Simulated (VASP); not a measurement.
Wanted: the native input for a VASP 6.6.1 run.

```yaml
Task: single point
Functional: r2SCAN0
Potentials_or_basis: VASP PAW PBE potentials, release 64 (B)
Cutoff: 460 eV
k_mesh: 7 × 7 × 7
Occupations: fermi-dirac, width 0.05 eV
Spin: no spin polarisation
Dipole_correction: no
Grid_for_exact_exchange_PRECFOCK: Normal
Further_INCAR_settings: ALGO = Normal; EDIFF = 1e-06; NBANDS = 8
Share_of_exact_exchange: 0.25
```

Crystal: B.

```
CELL_PARAMETERS angstrom
1.88524 0.00000 0.00000
0.00000 1.88524 0.00000
0.00000 0.00000 1.88524
ATOMIC_POSITIONS crystal
B 0.50000 0.50000 0.50000
```

This isn't the form of B at room conditions, which is rhombohedral.

The input as run:

POSCAR

```
B
1.0
    1.8852400000      0.0000000000      0.0000000000
    0.0000000000      1.8852400000      0.0000000000
    0.0000000000      0.0000000000      1.8852400000
B
1
Direct
    0.5000000000      0.5000000000      0.5000000000
```

INCAR.step1

```
ALGO     = Normal         # electronic algorithm
EDIFF    = 1E-5           # SCF threshold, eV
ENCUT    = 460            # plane-wave cutoff, eV
GGA      = PE             # functional
GGA_COMPAT= False        
ISIF     = 2              # what is computed and relaxed
ISMEAR   = -1             # smearing method
LASPH    = True           # aspherical terms in the spheres
LREAL    = False          # projectors in reciprocal space
LWAVE    = True           # write WAVECAR
NBANDS   = 8              # bands
NELM     = 120            # most SCF steps
PREC     = Accurate       # precision mode
SIGMA    = 0.05           # smearing width, eV
```

INCAR.step2

```
AEXX     = 0.25           # exact-exchange fraction
ALGO     = Normal         # electronic algorithm
EDIFF    = 1E-6           # SCF threshold, eV
ENCUT    = 460            # plane-wave cutoff, eV
GGA_COMPAT= False        
ISIF     = 2              # what is computed and relaxed
ISMEAR   = -1             # smearing method
ISTART   = 1            
LASPH    = True           # aspherical terms in the spheres
LCHARG   = True           # write CHGCAR
LELF     = True           # ELF
LHFCALC  = True           # exact exchange
LMIXTAU  = True         
LREAL    = False          # projectors in reciprocal space
LVHAR    = True         
LWAVE    = False          # write WAVECAR
METAGGA  = R2SCAN         # meta-GGA
NBANDS   = 8              # bands
NELM     = 120            # most SCF steps
PREC     = Accurate       # precision mode
PRECFOCK = Normal       
SIGMA    = 0.05           # smearing width, eV
```

KPOINTS

```
k-points
0
Gamma
  7 7 7
```

Potentials or basis: VASP PAW PBE potentials, release 64 (B).

Launch:

```console
$ cat potpaw_PBE.64/B/POTCAR > POTCAR
$ cp INCAR.step1 INCAR
$ mpirun -np 1 vasp_std > vasp.out
$ cp INCAR.step2 INCAR
$ mpirun -np 1 vasp_std > vasp.out
```

It gave:

| Item | Value |
| --- | --- |
| Pressure | -5.0 GPa |
| Band gap on the k mesh | zero (an odd number of electrons rules out a gap without spin polarisation) |

Caveat: the k points lie up to 0.48 Å⁻¹ apart, too coarse for converged energies and pressures of a metal; the PAW data sets were made with another functional, which shifts forces and pressure a little; an odd number of electrons without spin polarisation forces a metal; a magnetic or distorted state may lie lower.

It took 52 s on 1 thread of AMD EPYC (Zen 3), on a shared host, peak memory 0.08 GiB.
